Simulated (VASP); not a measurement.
Input of a VASP 6.6.1 run:

The input INCAR:

```
PREC     = Accurate       # precision mode
ENCUT    = 520            # plane-wave cutoff, eV
EDIFF    = 1E-6           # SCF threshold, eV
ISMEAR   = 0              # smearing method
SIGMA    = 0.05           # smearing width, eV
LREAL    = Auto         
LASPH    = True           # aspherical terms in the spheres
NELM     = 100            # most SCF steps
ALGO     = Normal         # electronic algorithm
ISIF     = 2              # what is computed and relaxed
LWAVE    = False          # write WAVECAR
LCHARG   = True           # write CHGCAR
LDIPOL   = True         
IDIPOL   = 3            
DIPOL    = 0.5 0.5 0.296
GGA      = PE             # functional
IVDW     = 12             # dispersion correction
LELF     = True           # ELF
LVHAR    = True         
LVACPOTAV= True         
NBANDS   = 62             # bands
```

The input KPOINTS:

```
regular mesh
0
Gamma
  5 8 1
```

The input POSCAR:

```
C21O
1.0
    5.0304222913      0.0000000000      0.0000000000
    0.0000000000      3.5570457144      0.0000000000
    0.0000000000      0.0000000000     23.8251416051
C O
21 1
Direct
    0.2500000000      0.0000000000      0.1678898731
    0.7500000000      0.0000000000      0.1678898731
    0.0000000000      0.2500000000      0.1678898731
    0.5000000000      0.2500000000      0.1678898731
    0.0000000000      0.5000000000      0.2206746831
    0.5000000000      0.5000000000      0.2206746831
    0.2500000000      0.7500000000      0.2206746831
    0.7500000000      0.7500000000      0.2206746831
    0.2500000000      0.0023818432      0.2733210081
    0.7500000000      0.0023818432      0.2733210081
    0.0000000000      0.2476181568      0.2733210081
    0.5000000000      0.2476181568      0.2733210081
    0.0000000000      0.5094747646      0.3275705903
    0.5000000000      0.5094747646      0.3275705903
    0.2500000000      0.7405252354      0.3275705903
    0.7500000000      0.7405252354      0.3275705903
    0.2500000000      0.0286707501      0.3725115994
    0.7500000000      0.0286707501      0.3725115994
    0.0000000000      0.2213292499      0.3725115994
    0.5000000000      0.2213292499      0.3725115994
    0.3750000000      0.5286707501      0.5550918364
    0.3750000000      0.5286707501      0.5068234979
```

Potentials or basis: VASP PAW PBE potentials, release 64 (C, O).

Launch:

```bash
$ cat potpaw_PBE.64/C/POTCAR potpaw_PBE.64/O/POTCAR > POTCAR
$ mpirun -np 1 vasp_std > vasp.out
```

Estimate the band gap on the k mesh.

zero (bands 45 and 46 overlap by 0.03 eV).

What does it give for the largest force?

4.363 eV/Å.

Forces on the atoms (eV/Å):
```
C   -0.001  4.260  0.938
C    0.000  4.259  0.941
C    0.000 -4.260  0.941
C    0.001 -4.260  0.937
C    0.000  1.061 -0.972
C    0.001  1.064 -0.966
C   -0.001 -1.064 -0.966
C    0.000 -1.062 -0.971
C    0.000 -0.010  0.006
C    0.000 -0.011  0.015
C    0.000  0.010  0.016
C    0.000  0.007  0.007
C    0.003  0.005 -0.020
C   -0.002  0.003 -0.003
C    0.004  0.002 -0.010
C   -0.005 -0.004 -0.023
C   -0.002 -0.001  0.037
C   -0.008 -0.007  0.061
C    0.007  0.006  0.053
C    0.005 -0.015  0.002
C    0.001  0.002 -0.734
O   -0.003  0.018  0.710
```

Time and hardware: the PBE+D3(BJ) single point behind this (22 atoms in its input) took 36 min (wall time) on one MPI rank of virtual AMD Turin. The host was shared with other jobs, which can slow a run.
